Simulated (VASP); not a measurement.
# Na4NO (P4/mmm) in VASP: further runs, part 2 of 2

VASP 6.6.1.

### 3 Single point, PBE

INCAR

```
ALGO = Normal ; EDIFF = 1E-6
ENCUT = 600 ; GGA = PE
GGA_COMPAT = F ; ISIF = 2
ISMEAR = 1 ; LASPH = T
LCHARG = T ; LELF = T
LREAL = F ; LVHAR = T
LWAVE = F ; NBANDS = 28
NELM = 120 ; PREC = Accurate
SIGMA = 0.1
```

KPOINTS

```
k-points
0
Gamma
  6 6 4
```

POSCAR

```
Na4NO
1.0
    4.0146640000      0.0000000000      0.0000000000
    0.0000000000      4.0146640000      0.0000000000
    0.0000000000      0.0000000000      5.8748600000
Na N O
4 1 1
Direct
    0.0000000000      0.5000000000      0.2619240000
    0.0000000000      0.5000000000      0.7380760000
    0.5000000000      0.0000000000      0.2619240000
    0.5000000000      0.0000000000      0.7380760000
    0.0000000000      0.0000000000      0.0000000000
    0.5000000000      0.5000000000      0.5000000000
```

Potentials or basis: VASP PAW PBE potentials, release 64 (Na_pv, N, O).

Started as:

```sh
$ cat potpaw_PBE.64/Na_pv/POTCAR potpaw_PBE.64/N/POTCAR potpaw_PBE.64/O/POTCAR > POTCAR
$ mpirun -np 1 vasp_std > vasp.out
```

OUTCAR:

```text
EDIFF = 1E-6
   ENCUT = 600
   GGA = PE
   ISIF = 2
   ISMEAR = 1
   LASPH = T
   LREAL = F
   NELM = 120
   PREC = Accurate

 ion  position               nearest neighbor table
   1  0.000  0.500  0.262-
   2  0.000  0.500  0.738-
   3  0.500  0.000  0.262-
   4  0.500  0.000  0.738-
   5  0.000  0.000  0.000-
   6  0.500  0.500  0.500-

  LATTYP: Found a simple tetragonal cell.
 ALAT       =     4.0146640000
 C/A-ratio  =     1.4633503576

  Lattice vectors:

 A1 = (   4.0146640000,   0.0000000000,   0.0000000000)
 A2 = (   0.0000000000,   4.0146640000,   0.0000000000)
 A3 = (   0.0000000000,   0.0000000000,   5.8748600000)

Analysis of symmetry for initial positions (statically):
=====================================================================
 Subroutine PRICEL returns:
 Original cell was already a primitive cell.

 Routine SETGRP: Setting up the symmetry group for a
 simple tetragonal supercell.

 Subroutine GETGRP returns: Found 16 space group operations
 (whereof 16 operations were pure point group operations)
 out of a pool of 16 trial point group operations.

The static configuration has the point symmetry D_4h.

Analysis of symmetry for dynamics (positions and initial velocities):
=====================================================================
 Subroutine PRICEL returns:
 Original cell was already a primitive cell.

 Routine SETGRP: Setting up the symmetry group for a
 simple tetragonal supercell.

 Subroutine GETGRP returns: Found 16 space group operations
 (whereof 16 operations were pure point group operations)
 out of a pool of 16 trial point group operations.

The dynamic configuration has the point symmetry D_4h.

 Subroutine INISYM returns: Found 16 space group operations
 (whereof 16 operations are pure point group operations),
 and found     1 'primitive' translations

----------------------------------------------------------------------------------------

                                     Primitive cell

  volume of cell :      94.6882

  direct lattice vectors                    reciprocal lattice vectors
     4.014664000  0.000000000  0.000000000     0.249086848  0.000000000  0.000000000
     0.000000000  4.014664000  0.000000000     0.000000000  0.249086848  0.000000000
     0.000000000  0.000000000  5.874860000     0.000000000  0.000000000  0.170216822

  length of vectors
     4.014664000  4.014664000  5.874860000     0.249086848  0.249086848  0.170216822

  position of ions in fractional coordinates (direct lattice)
     0.000000000  0.500000000  0.261924000
     0.000000000  0.500000000  0.738076000
     0.500000000  0.000000000  0.261924000
     0.500000000  0.000000000  0.738076000
     0.000000000  0.000000000  0.000000000
     0.500000000  0.500000000  0.500000000

  ion indices of the primitive-cell ions
   primitive index   ion index
                 1           1
[... 22 lines left out ...]
     0.041514475  0.041514475  0.042554206

  Shift w.r.t. Gamma in fractional coordinates (k-lattice)
     0.000000000  0.000000000  0.000000000

 Subroutine IBZKPT returns following result:
 ===========================================

 Found     30 irreducible k-points:

 Following reciprocal coordinates:
            Coordinates               Weight
  0.000000  0.000000  0.000000      1.000000
  0.166667  0.000000  0.000000      4.000000
  0.333333  0.000000  0.000000      4.000000
  0.500000  0.000000  0.000000      2.000000
  0.166667  0.166667  0.000000      4.000000
  0.333333  0.166667  0.000000      8.000000
[... 16 lines left out ...]
  0.333333  0.000000  0.500000      4.000000
  0.500000  0.000000  0.500000      2.000000
 [... further k-points ...]
   k-points           NKPTS =     30   k-points in BZ     NKDIM =     30   number of bands    NBANDS=     28
   number of dos      NEDOS =    301   number of ions     NIONS =      6
   total plane-waves  NPLWV =  49152
   dimension x,y,z NGX =    32 NGY =   32 NGZ =   48
   dimension x,y,z NGXF=    64 NGYF=   64 NGZF=   96
   ions per type =               4   1   1
   NGX,Y,Z   is equivalent  to a cutoff of  13.25, 13.25, 13.58 a.u.
   NGXF,Y,Z  is equivalent  to a cutoff of  26.50, 26.50, 27.17 a.u.
 SYSTEM =  unknown system
   PREC   = accura    normal or accurate (medium, high low for compatibility)
   ISTART =      0    job   : 0-new  1-cont  2-samecut
   ICHARG =      2    charge: 1-file 2-atom 10-const
   ISPIN  =      1    spin polarized calculation?
   LNONCOLLINEAR =      F non collinear calculations
   LSORBIT =      F    spin-orbit coupling
   LASPH  =      T    aspherical Exc in radial PAW
   ENCUT  =  600.0 eV  44.10 Ry    6.64 a.u.   8.02  8.02 11.73*2*pi/ulx,y,z
   NELM   =    120;   NELMIN=  2; NELMDL= -5     # of ELM steps
   EDIFF  = 0.1E-05   stopping-criterion for ELM
   LREAL  =      F    real-space projection
   EDIFFG = 0.1E-04   stopping-criterion for IOM
   NSW    =      0    number of steps for IOM
   IBRION =     -1    ionic relax: 0-MD 1-quasi-New 2-CG
   NFREE  =      0    steps in history (QN), initial steepest desc. (CG)
   ISIF   =      2    stress and relaxation
   ISYM   =      2    0-nonsym 1-usesym 2-fastsym
   POTIM  = 0.5000    time-step for ionic-motion
   TEBEG  =    0.0;   TEEND  =   0.0 temperature during run
   PSTRESS=    0.0 pullay stress
   NELECT =      39.0000    total number of electrons
   NUPDOWN=      -1.0000    fix difference up-down
   EMIN   =  10.00;   EMAX   =-10.00  energy-range for DOS
   EFERMI =   0.00;   METHOD = LEGACY
   ISMEAR =     1;   SIGMA  =   0.10  broadening in eV -4-tet -1-fermi 0-gaus
   EFERMI_NEDOS =   21; number of points for ismear=-14 and -15
   IALGO  =     38    algorithm
   IMIX   =      4    mixing-type and parameters
     AMIX     =   0.40;   BMIX     =  1.00
     AMIX_MAG =   1.60;   BMIX_MAG =  1.00
  volume/ion in A,a.u.               =      15.78       106.50
  Fermi-wavevector in a.u.,A,eV,Ry     =   1.218048  2.301777 20.186159  1.483641
  Thomas-Fermi vector in A             =   2.353348
   LORBIT       =      0    0 simple, 1 ext, 2 COOP (PROOUT), +10 PAW based schemes
   GGA     = PE    functional components
   LHFCALC =     F    Hartree Fock is set to
   AEXX    =    0.0000 exact exchange contribution
   IVDW    =     0    specifies the selected vdW correction
   LEPSILON=     F    determine dielectric tensor
   LRPA    =     F    only Hartree local field effects (RPA)
 non-spin polarized calculation
 Methfessel and Paxton  Order N= 1 SIGMA  =   0.10
  energy-cutoff  :      600.00
  volume of cell :       94.69
 maximum number of plane-waves:      3224
   NGX = 17   NGY = 17   NGZ = 23

 number of electron      38.9999967 magnetization

 Free energy of the ion-electron system (eV)
  ---------------------------------------------------
  ext. energy  EPLUGINS =         0.00000000
  ---------------------------------------------------
  free energy    TOTEN  =       -20.44195842 eV

  energy without entropy =      -20.43899898  energy(sigma->0) =      -20.44097194

 E-fermi :   0.5930     XC(G=0):  -8.5869

 val. band max:        0.5757597529   @ k =   0.0000   0.0000   0.0000
 cond. band min:       0.5996009188   @ k =   0.5000   0.0000   0.5000
 fundamental gap:      0.0238411659
 Fermi energy:         0.5929546936

 k-point     1 :       0.0000    0.0000    0.0000
  band No.  band energies     occupation
      1     -22.0057      2.00000
      2     -21.9749      2.00000
      3     -21.9749      2.00000
      4     -21.9410      2.00000
      5     -21.9410      2.00000
      6     -21.9029      2.00000
[... 733 lines left out ...]
     27      10.3261      0.00000
     28      10.4490      0.00000

 [... further k-points ...]

------------------------ aborting loop because EDIFF is reached ----------------------------------------

  FORCE on cell =-STRESS in cart. coord.  units (eV):
  Direction    XX          YY          ZZ          XY          YZ          ZX
  --------------------------------------------------------------------------------------
  -------------------------------------------------------------------------------------
  Total       -0.2568592     -0.2568592     -0.2369209      0.0000000     -0.0000000     -0.0000000
  in kB       -4.3462008     -4.3462008     -4.0088337      0.0000000     -0.0000000     -0.0000000
  external PRESSURE =      -4.2337451 kB  Pullay stress =       0.0000000 kB

 VOLUME and BASIS-vectors are now :
 -----------------------------------------------------------------------------
  energy-cutoff  :      600.00
  volume of cell :       94.69
      direct lattice vectors                 reciprocal lattice vectors
     4.014664000  0.000000000  0.000000000     0.249086848  0.000000000  0.000000000
     0.000000000  4.014664000  0.000000000     0.000000000  0.249086848  0.000000000
     0.000000000  0.000000000  5.874860000     0.000000000  0.000000000  0.170216822

 POSITION                                       TOTAL-FORCE (eV/Angst)
 -----------------------------------------------------------------------------------
      0.00000      2.00733      1.53877        -0.000000     -0.000000     -0.056912
      0.00000      2.00733      4.33609        -0.000000     -0.000000      0.056912
      2.00733      0.00000      1.53877         0.000000      0.000000     -0.056912
      2.00733      0.00000      4.33609        -0.000000      0.000000      0.056912
      0.00000      0.00000      0.00000        -0.000000      0.000000     -0.000000
      2.00733      2.00733      2.93743        -0.000000      0.000000     -0.000000
 -----------------------------------------------------------------------------------
    total drift:                                0.000000      0.000000      0.000000

  FREE ENERGIE OF THE ION-ELECTRON SYSTEM (eV)
  ---------------------------------------------------
  free  energy   TOTEN  =       -20.4419584206 eV

  energy  without entropy=      -20.4389989803  energy(sigma->0) =      -20.44097194
```

OSZICAR:

```text
N       E                     dE             d eps       ncg     rms          rms(c)
DAV:   1     0.432171330311E+03    0.43217E+03   -0.21993E+04  1680   0.183E+03
DAV:   2     0.257422825925E+02   -0.40643E+03   -0.39199E+03  1748   0.483E+02
DAV:   3    -0.234580099716E+02   -0.49200E+02   -0.48390E+02  2004   0.160E+02
DAV:   4    -0.253884450697E+02   -0.19304E+01   -0.18858E+01  1940   0.316E+01
DAV:   5    -0.254282923183E+02   -0.39847E-01   -0.39822E-01  1884   0.472E+00    0.113E+01
DAV:   6    -0.207837283606E+02    0.46446E+01   -0.22910E+01  2648   0.241E+01    0.554E+00
DAV:   7    -0.205409384998E+02    0.24279E+00   -0.12699E+00  1720   0.596E+00    0.241E+00
DAV:   8    -0.204671927623E+02    0.73746E-01   -0.33369E-01  2196   0.269E+00    0.171E+00
DAV:   9    -0.204380945011E+02    0.29098E-01   -0.15122E-01  1804   0.193E+00    0.400E-01
DAV:  10    -0.204404013528E+02   -0.23069E-02   -0.89112E-03  1800   0.487E-01    0.188E-01
DAV:  11    -0.204418399158E+02   -0.14386E-02   -0.22393E-03  1740   0.238E-01    0.137E-01
DAV:  12    -0.204419631156E+02   -0.12320E-03   -0.83065E-04  1784   0.132E-01    0.530E-02
DAV:  13    -0.204419483866E+02    0.14729E-04   -0.62659E-05  1864   0.410E-02    0.108E-02
DAV:  14    -0.204419594161E+02   -0.11030E-04   -0.19938E-05  1556   0.240E-02    0.118E-02
DAV:  15    -0.204419584206E+02    0.99556E-06   -0.17765E-06  1496   0.767E-03
   1 F= -.20441958E+02 E0= -.20440972E+02  d E =-.295944E-02
```

stdout:

```text
POSCAR found type information on POSCAR NaN O
 POSCAR found :  3 types and       6 ions
 scaLAPACK will be used
 LDA part: xc-table for (Slater+PW92), standard interpolation
 POSCAR, INCAR and KPOINTS ok, starting setup
 FFT: planning ... GRIDC
 FFT: planning ... GRID_SOFT
 FFT: planning ... GRID
 WAVECAR not read
 entering main loop
```

Run time: 63 s. Hardware: 1 thread of Intel Xeon 8481C, shared host; peak memory 0.25 GiB.

What came out:

```
Free energy            : -20.4420 eV
Pressure               : -0.4 GPa
Largest force          : 0.057 eV/Å
Band gap on the k mesh : zero (an odd number of electrons rules out a gap without spin polarisation)
```

Forces on the atoms (eV/Å):
```
Na   0.000  0.000 -0.057
Na   0.000  0.000  0.057
Na   0.000  0.000 -0.057
Na   0.000  0.000  0.057
N    0.000  0.000  0.000
O    0.000  0.000  0.000
```

Levels at points of the mesh, in eV from the Fermi level:
| k point | band 16 | band 17 | band 18 | band 19 | band 20 | band 21 | band 22 | band 23 | band 24 | band 25 |
| --- | --- | --- | --- | --- | --- | --- | --- | --- | --- | --- |
| (0.00, 0.00, 0.00) | -0.65 | -0.65 | -0.02 | 0.14 | 0.14 | 1.56 | 4.02 | 7.94 | 9.10 | 10.59 |
| (0.50, 0.00, 0.00) | -1.16 | -0.89 | -0.55 | -0.25 | 0.23 | 4.45 | 4.98 | 7.36 | 7.42 | 8.16 |
| (0.50, 0.50, 0.00) | -1.45 | -0.71 | -0.42 | -0.42 | -0.02 | 3.97 | 4.12 | 8.23 | 8.23 | 8.91 |
| (0.00, 0.00, 0.50) | -0.92 | -0.63 | -0.63 | 0.11 | 0.11 | 3.42 | 3.54 | 8.17 | 8.38 | 9.77 |
| (0.50, 0.00, 0.50) | -1.62 | -0.55 | -0.32 | 0.01 | 0.23 | 5.37 | 5.41 | 5.92 | 5.95 | 9.27 |
| (0.50, 0.50, 0.50) | -1.21 | -0.80 | -0.71 | -0.71 | -0.18 | 4.78 | 4.80 | 8.00 | 8.00 | 8.23 |

The gap in the log of VASP goes by the Fermi energy; the results here count the filled bands.